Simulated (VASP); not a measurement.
# NaF (Fm-3m) in VASP: a series of runs

The runs below take NaF through single point, with PBE.

All numbers are computed with VASP 6.6.1; they aren't measurements. Logs are shortened: lines on timing, memory, paths and dates and some standing lists are left out, and cuts for length are marked.

### Step 1. The cell of the first run

It takes space group Fm-3m (No. 225, cubic). Conventional cell: a = 4.640 Å, b = 4.640 Å, c = 4.640 Å, α = 90.00°, β = 90.00°, γ = 90.00°. Na (site symmetry m-3m) has 6 F at 2.32 Å within 3.1 Å. F (site symmetry m-3m) has 6 Na at 2.32 Å within 3.1 Å.

### Step 2. Single point, PBE

POSCAR

```
NaF
1.0
    0.0000000000      2.3200000000      2.3200000000
    2.3200000000      0.0000000000      2.3200000000
    2.3200000000      2.3200000000      0.0000000000
Na F
1 1
Direct
    0.0000000000      0.0000000000      0.0000000000
    0.5000000000      0.5000000000      0.5000000000
```

INCAR.step1

```
SYSTEM = NaF
  GGA = PE
  ISMEAR = 0
  SIGMA = 0.03
  LWAVE = .FALSE.
  LCHARG = .TRUE.
  NBANDS = 23
  PREC = Accurate
  LASPH = .TRUE.
  LREAL = .FALSE.
  ALGO = Normal
  EDIFF = 1E-6
  NELM = 120
  GGA_COMPAT = .FALSE.
  ENCUT = 460
  EFERMI = MIDGAP
```

KPOINTS.step1

```
k-points
0
Gamma
  8 8 8
```

INCAR.step2

```
SYSTEM = NaF
  GGA = PE
  ISMEAR = -5
  LWAVE = .FALSE.
  LCHARG = .FALSE.
  NBANDS = 23
  PREC = Accurate
  LASPH = .TRUE.
  LREAL = .FALSE.
  ALGO = Normal
  EDIFF = 1E-6
  NELM = 120
  GGA_COMPAT = .FALSE.
  ENCUT = 460
  EFERMI = MIDGAP
  NEDOS = 2001
  LORBIT = 11
  EMIN = -15.9647
  EMAX = 9.0353
  ICHARG = 11
```

KPOINTS.step2

```
Automatic mesh
0
Gamma
  14 14 14
  0 0 0
```

Potentials or basis: VASP PAW PBE potentials, release 64 (Na_pv, F).

Launch:

```bash
$ cat potpaw_PBE.64/Na_pv/POTCAR potpaw_PBE.64/F/POTCAR > POTCAR
$ cp INCAR.step1 INCAR
$ cp KPOINTS.step1 KPOINTS
$ mpirun -np 1 vasp_std > vasp.out
$ cp INCAR.step2 INCAR
$ cp KPOINTS.step2 KPOINTS
$ mpirun -np 1 vasp_std > vasp.out
```

OUTCAR:

```text
SYSTEM = NaF
   GGA = PE
   ISMEAR = -5
   PREC = Accurate
   LASPH = .TRUE.
   LREAL = .FALSE.
   EDIFF = 1E-6
   NELM = 120
   ENCUT = 460
   EFERMI = MIDGAP
   LORBIT = 11
   EMIN = -15.9647
   ICHARG = 11

 Found    104 irreducible k-points:

 Following reciprocal coordinates:
            Coordinates               Weight
  0.000000  0.000000  0.000000      1.000000
  0.071429  0.000000  0.000000      8.000000
  0.142857  0.000000  0.000000      8.000000
  0.214286  0.000000  0.000000      8.000000
  0.285714  0.000000  0.000000      8.000000
  0.357143  0.000000  0.000000      8.000000
   k-points           NKPTS =    104   k-points in BZ     NKDIM =    104   number of bands    NBANDS=     23
   number of dos      NEDOS =   2001   number of ions     NIONS =      2
   total plane-waves  NPLWV =  13824
   dimension x,y,z NGX =    24 NGY =   24 NGZ =   24
   dimension x,y,z NGXF=    48 NGYF=   48 NGZF=   48
   ions per type =               1   1
   NGX,Y,Z   is equivalent  to a cutoff of  12.16, 12.16, 12.16 a.u.
   NGXF,Y,Z  is equivalent  to a cutoff of  24.32, 24.32, 24.32 a.u.
 SYSTEM =  NaF
   PREC   = accura    normal or accurate (medium, high low for compatibility)
   ISTART =      0    job   : 0-new  1-cont  2-samecut
   ICHARG =     11    charge: 1-file 2-atom 10-const
   ISPIN  =      1    spin polarized calculation?
   LNONCOLLINEAR =      F non collinear calculations
   LSORBIT =      F    spin-orbit coupling
   LASPH  =      T    aspherical Exc in radial PAW
   ENCUT  =  460.0 eV  33.81 Ry    5.81 a.u.   5.74  5.74  5.74*2*pi/ulx,y,z
   NELM   =    120;   NELMIN=  2; NELMDL=  0     # of ELM steps
   EDIFF  = 0.1E-05   stopping-criterion for ELM
   LREAL  =      F    real-space projection
   EDIFFG = 0.1E-04   stopping-criterion for IOM
   NSW    =      0    number of steps for IOM
   IBRION =     -1    ionic relax: 0-MD 1-quasi-New 2-CG
   NFREE  =      0    steps in history (QN), initial steepest desc. (CG)
   ISIF   =      2    stress and relaxation
   ISYM   =      2    0-nonsym 1-usesym 2-fastsym
   POTIM  = 0.5000    time-step for ionic-motion
   TEBEG  =    0.0;   TEEND  =   0.0 temperature during run

   SCALEE = 1.0000    scale energy and forces
   PSTRESS=    0.0 pullay stress
   NELECT =      14.0000    total number of electrons
   NUPDOWN=      -1.0000    fix difference up-down
   EMIN   = -15.96;   EMAX   =  9.04  energy-range for DOS
   EFERMI =   0.00;   METHOD = MIDGAP
   ISMEAR =    -5;   SIGMA  =   0.20  broadening in eV -4-tet -1-fermi 0-gaus
   EFERMI_NEDOS =   21; number of points for ismear=-14 and -15
   IALGO  =     38    algorithm
   IMIX   =      4    mixing-type and parameters
     AMIX     =   0.40;   BMIX     =  1.00
     AMIX_MAG =   1.60;   BMIX_MAG =  1.00
  volume/ion in A,a.u.               =      12.49        84.27
  Fermi-wavevector in a.u.,A,eV,Ry     =   1.349852  2.550851 24.791186  1.822101
  Thomas-Fermi vector in A             =   2.477405
   LORBIT       =     11    0 simple, 1 ext, 2 COOP (PROOUT), +10 PAW based schemes
   GGA     = PE    functional components
   LHFCALC =     F    Hartree Fock is set to
   AEXX    =    0.0000 exact exchange contribution
   IVDW    =     0    specifies the selected vdW correction
   LEPSILON=     F    determine dielectric tensor
   LRPA    =     F    only Hartree local field effects (RPA)

   CSHIFT  =0.1000    complex shift for real part using Kramers Kronig

   OMEGAMAX=  -1.0    maximum frequency
 non-spin polarized calculation
 Fermi weights with tetrahedron method with Bloechl corrections
  energy-cutoff  :      460.00
  volume of cell :       24.97
 maximum number of plane-waves:       568

 number of electron      13.9999982 magnetization

 Free energy of the ion-electron system (eV)
  ---------------------------------------------------
  ext. energy  EPLUGINS =         0.00000000
  ---------------------------------------------------
  free energy    TOTEN  =        -8.56759394 eV

  energy without entropy =       -8.56759394  energy(sigma->0) =       -8.56759394

 E-fermi :   1.0357     XC(G=0):  -9.1365

 val. band max:       -2.1054091501   @ k =   0.0000   0.0000   0.0000
 cond. band min:       4.1767310905   @ k =   0.0000   0.0000   0.0000
 fundamental gap:      6.2821402406
 Fermi energy:         1.0356609702

 k-point     1 :       0.0000    0.0000    0.0000
  band No.  band energies     occupation
      1     -21.2660      2.00000
      2     -21.0599      2.00000
      3     -21.0599      2.00000
      4     -21.0599      2.00000
      5      -2.1054      2.00000
      6      -2.1054      2.00000
[... 11 lines left out ...]
     18      31.6477      0.00000
     19      31.6477      0.00000

 k-point     2 :       0.0714    0.0000    0.0000
  band No.  band energies     occupation
      1     -21.3641      2.00000
      2     -21.0605      2.00000
      3     -21.0605      2.00000
      4     -20.9554      2.00000
      5      -2.2089      2.00000
      6      -2.1182      2.00000
[... 11 lines left out ...]
     18      31.1936      0.00000
     19      31.7956      0.00000

 k-point     3 :       0.1429    0.0000    0.0000
  band No.  band energies     occupation
      1     -21.5108      2.00000
      2     -21.0623      2.00000
      3     -21.0623      2.00000
      4     -20.7910      2.00000
      5      -2.4776      2.00000
      6      -2.1541      2.00000
[... 11 lines left out ...]
     18      30.2044      0.00000
     19      32.2223      0.00000

 k-point     4 :       0.2143    0.0000    0.0000
  band No.  band energies     occupation
      1     -21.6446      2.00000
      2     -21.0647      2.00000
      3     -21.0647      2.00000
      4     -20.6306      2.00000
      5      -2.8222      2.00000
      6      -2.2057      2.00000
[... 11 lines left out ...]
     18      29.3801      0.00000
     19      32.8194      0.00000

 k-point     5 :       0.2857    0.0000    0.0000
  band No.  band energies     occupation
      1     -21.7542      2.00000
      2     -21.0674      2.00000
      3     -21.0674      2.00000
      4     -20.4900      2.00000
      5      -3.1623      2.00000
      6      -2.2618      2.00000
[... 11 lines left out ...]
     18      30.1696      0.00000
     19      33.1222      0.00000

 k-point     6 :       0.3571    0.0000    0.0000
  band No.  band energies     occupation
      1     -21.8347      2.00000
      2     -21.0698      2.00000
      3     -21.0698      2.00000
      4     -20.3805      2.00000
      5      -3.4408      2.00000
      6      -2.3115      2.00000
[... 11 lines left out ...]
     18      32.4458      0.00000
     19      32.4458      0.00000

 [... further k-points ...]

 [bands above 19 left out]

------------------------ aborting loop because EDIFF is reached ----------------------------------------

  FORCE on cell =-STRESS in cart. coord.  units (eV):
  Direction    XX          YY          ZZ          XY          YZ          ZX
  --------------------------------------------------------------------------------------
  -------------------------------------------------------------------------------------
  Total        0.0760585      0.0760585      0.0760585      0.0000000      0.0000000      0.0000000
  in kB        4.8793799      4.8793799      4.8793799      0.0000000      0.0000000      0.0000000
  external PRESSURE =       4.8793799 kB  Pullay stress =       0.0000000 kB

 VOLUME and BASIS-vectors are now :
 -----------------------------------------------------------------------------
  energy-cutoff  :      460.00
  volume of cell :       24.97
      direct lattice vectors                 reciprocal lattice vectors
     0.000000000  2.320000000  2.320000000    -0.215517241  0.215517241  0.215517241
     2.320000000  0.000000000  2.320000000     0.215517241 -0.215517241  0.215517241
     2.320000000  2.320000000  0.000000000     0.215517241  0.215517241 -0.215517241

 POSITION                                       TOTAL-FORCE (eV/Angst)
 -----------------------------------------------------------------------------------
      0.00000      0.00000      0.00000        -0.000000     -0.000000     -0.000000
      2.32000      2.32000      2.32000         0.000000      0.000000      0.000000
 -----------------------------------------------------------------------------------
    total drift:                                0.000000     -0.000000      0.000000

  FREE ENERGIE OF THE ION-ELECTRON SYSTEM (eV)
  ---------------------------------------------------
  free  energy   TOTEN  =        -8.5675939434 eV

  energy  without entropy=       -8.5675939434  energy(sigma->0) =       -8.56759394

 total charge

# of ion       s       p       d       tot
------------------------------------------
    1        0.050   5.994   0.000   6.044
    2        1.739   4.384   0.000   6.123
--------------------------------------------------
tot          1.789  10.379   0.000  12.167
```

OSZICAR.step1:

```text
N       E                     dE             d eps       ncg     rms          rms(c)
DAV:   1     0.115111609150E+03    0.11511E+03   -0.59385E+03  1394   0.690E+02
DAV:   2    -0.329548776261E+01   -0.11841E+03   -0.10829E+03  1419   0.251E+02
DAV:   3    -0.941447819492E+01   -0.61190E+01   -0.60955E+01  1643   0.470E+01
DAV:   4    -0.945812580636E+01   -0.43648E-01   -0.43644E-01  1481   0.409E+00
DAV:   5    -0.945830047792E+01   -0.17467E-03   -0.17467E-03  1586   0.267E-01    0.537E+00
DAV:   6    -0.857628019311E+01    0.88202E+00   -0.21735E+00  1623   0.886E+00    0.182E+00
DAV:   7    -0.856637618993E+01    0.99040E-02   -0.30038E-02  1488   0.128E+00    0.106E+00
DAV:   8    -0.856727573166E+01   -0.89954E-03   -0.26347E-02  1481   0.204E+00    0.148E-01
DAV:   9    -0.856768260085E+01   -0.40687E-03   -0.22116E-03  1537   0.293E-01    0.907E-02
DAV:  10    -0.856774046476E+01   -0.57864E-04   -0.43545E-04  1509   0.147E-01    0.904E-03
DAV:  11    -0.856774264060E+01   -0.21758E-05   -0.14540E-05  1559   0.445E-02    0.367E-03
DAV:  12    -0.856774293198E+01   -0.29139E-06   -0.13688E-06  1537   0.101E-02
   1 F= -.85677429E+01 E0= -.85677429E+01  d E =0.000000E+00
```

Run time: 12 s. Hardware: 1 thread of Intel Xeon 6975P-C (Granite Rapids), shared host; peak memory 0.15 GiB.

Results:

- Band gap on the k mesh: 6.28 eV
- Valence electrons inside the program's atomic spheres: Na 6.04; F 6.12

Caveat: the cutoff is under 1.25 times the usual one of these potentials, so pressure, stress and relaxed cells hold a basis-set (Pulay) error. A k mesh can miss the band edges.

### Step 3. Single point, PBE

POSCAR is that of step 2.

Changes to INCAR.step1 since step 2:

```diff
@@ -14,3 +14,3 @@
   GGA_COMPAT = .FALSE.
-  ENCUT = 460
+  ENCUT = 640
   EFERMI = MIDGAP
```

KPOINTS.step1 is that of step 2.

Changes to INCAR.step2 since step 2:

```diff
@@ -13,8 +13,8 @@
   GGA_COMPAT = .FALSE.
-  ENCUT = 460
+  ENCUT = 640
   EFERMI = MIDGAP
-  NEDOS = 2001
+  NEDOS = 4001
   LORBIT = 11
-  EMIN = -15.9647
-  EMAX = 9.0353
+  EMIN = -15.9639
+  EMAX = 9.0361
   ICHARG = 11
```

KPOINTS.step2

```
Automatic mesh
0
Gamma
  30 30 30
  0 0 0
```

Potentials or basis: VASP PAW PBE potentials, release 64 (Na_pv, F).

Launch:

```bash
$ cat potpaw_PBE.64/Na_pv/POTCAR potpaw_PBE.64/F/POTCAR > POTCAR
$ cp INCAR.step1 INCAR
$ cp KPOINTS.step1 KPOINTS
$ mpirun -np 1 vasp_std > vasp.out
$ cp INCAR.step2 INCAR
$ cp KPOINTS.step2 KPOINTS
$ mpirun -np 1 vasp_std > vasp.out
```

OUTCAR:

```text
SYSTEM = NaF
   GGA = PE
   ISMEAR = -5
   PREC = Accurate
   LASPH = .TRUE.
   LREAL = .FALSE.
   EDIFF = 1E-6
   NELM = 120
   ENCUT = 640
   EFERMI = MIDGAP
   LORBIT = 11
   EMIN = -15.9639
   ICHARG = 11

 ion  position               nearest neighbor table
   1  0.000  0.000  0.000-   2 2.32   2 2.32   2 2.32   2 2.32   2 2.32   2 2.32
   2  0.500  0.500  0.500-   1 2.32   1 2.32   1 2.32   1 2.32   1 2.32   1 2.32

  LATTYP: Found a face centered cubic cell.
 ALAT       =     4.6400000000

  Lattice vectors:

 A1 = (   0.0000000000,   2.3200000000,   2.3200000000)
 A2 = (   2.3200000000,   0.0000000000,   2.3200000000)
 A3 = (   2.3200000000,   2.3200000000,   0.0000000000)

Analysis of symmetry for initial positions (statically):
=====================================================================
 Subroutine PRICEL returns:
 Original cell was already a primitive cell.

 Routine SETGRP: Setting up the symmetry group for a
 face centered cubic supercell.

 Subroutine GETGRP returns: Found 48 space group operations
 (whereof 48 operations were pure point group operations)
 out of a pool of 48 trial point group operations.

[... 176 lines left out ...]
 k-point     1 :       0.0000    0.0000    0.0000
  band No.  band energies     occupation
      1     -21.2710      2.00000
      2     -21.0606      2.00000
      3     -21.0606      2.00000
      4     -21.0606      2.00000
      5      -2.1053      2.00000
      6      -2.1053      2.00000
[... 505 lines left out ...]
      6      -2.2444      2.00000
[... 11 lines left out ...]
     18      29.5764      0.00000
     19      32.6037      0.00000

 [... further k-points ...]

 [bands above 19 left out]

------------------------ aborting loop because EDIFF is reached ----------------------------------------

  FORCE on cell =-STRESS in cart. coord.  units (eV):
  Direction    XX          YY          ZZ          XY          YZ          ZX
  --------------------------------------------------------------------------------------
  -------------------------------------------------------------------------------------
  Total        0.2524412      0.2524412      0.2524412      0.0000000      0.0000000     -0.0000000
  in kB       16.1948461     16.1948461     16.1948461      0.0000000      0.0000000     -0.0000000
  external PRESSURE =      16.1948461 kB  Pullay stress =       0.0000000 kB

 VOLUME and BASIS-vectors are now :
 -----------------------------------------------------------------------------
  energy-cutoff  :      640.00
  volume of cell :       24.97
      direct lattice vectors                 reciprocal lattice vectors
     0.000000000  2.320000000  2.320000000    -0.215517241  0.215517241  0.215517241
     2.320000000  0.000000000  2.320000000     0.215517241 -0.215517241  0.215517241
     2.320000000  2.320000000  0.000000000     0.215517241  0.215517241 -0.215517241

 POSITION                                       TOTAL-FORCE (eV/Angst)
 -----------------------------------------------------------------------------------
      0.00000      0.00000      0.00000        -0.000000      0.000000      0.000000
      2.32000      2.32000      2.32000         0.000000     -0.000000     -0.000000
 -----------------------------------------------------------------------------------
    total drift:                                0.000000      0.000000      0.000000

  FREE ENERGIE OF THE ION-ELECTRON SYSTEM (eV)
  ---------------------------------------------------
  free  energy   TOTEN  =        -8.5656983990 eV

  energy  without entropy=       -8.5656983990  energy(sigma->0) =       -8.56569840

 total charge

# of ion       s       p       d       tot
------------------------------------------
    1        0.050   5.994   0.000   6.044
    2        1.724   4.385   0.000   6.108
--------------------------------------------------
tot          1.773  10.379   0.000  12.152
```

It took 2 min on 1 thread of Intel Xeon 6975P-C (Granite Rapids), shared host; peak memory 0.5 GiB.

Results:

```yaml
Band_gap_on_the_k_mesh: 6.28 eV
Valence_electrons_inside_the_program's_atomic_spheres: Na 6.04; F 6.11
```

Levels at points of the mesh, in eV from the valence-band top:
| k point | band 4 | band 5 | band 6 | band 7 | band 8 | band 9 | band 10 | band 11 |
| --- | --- | --- | --- | --- | --- | --- | --- | --- |
| (0.00, 0.00, 0.00) | -18.96 | 0.00 | 0.00 | 0.00 | 6.28 | 18.95 | 18.95 | 18.95 |
| (0.50, 0.00, 0.00) | -18.18 | -1.58 | -0.25 | -0.25 | 10.76 | 12.44 | 20.07 | 20.07 |
| (0.50, 0.50, 0.00) | -18.92 | -1.27 | -0.40 | -0.40 | 13.12 | 13.30 | 13.57 | 19.72 |
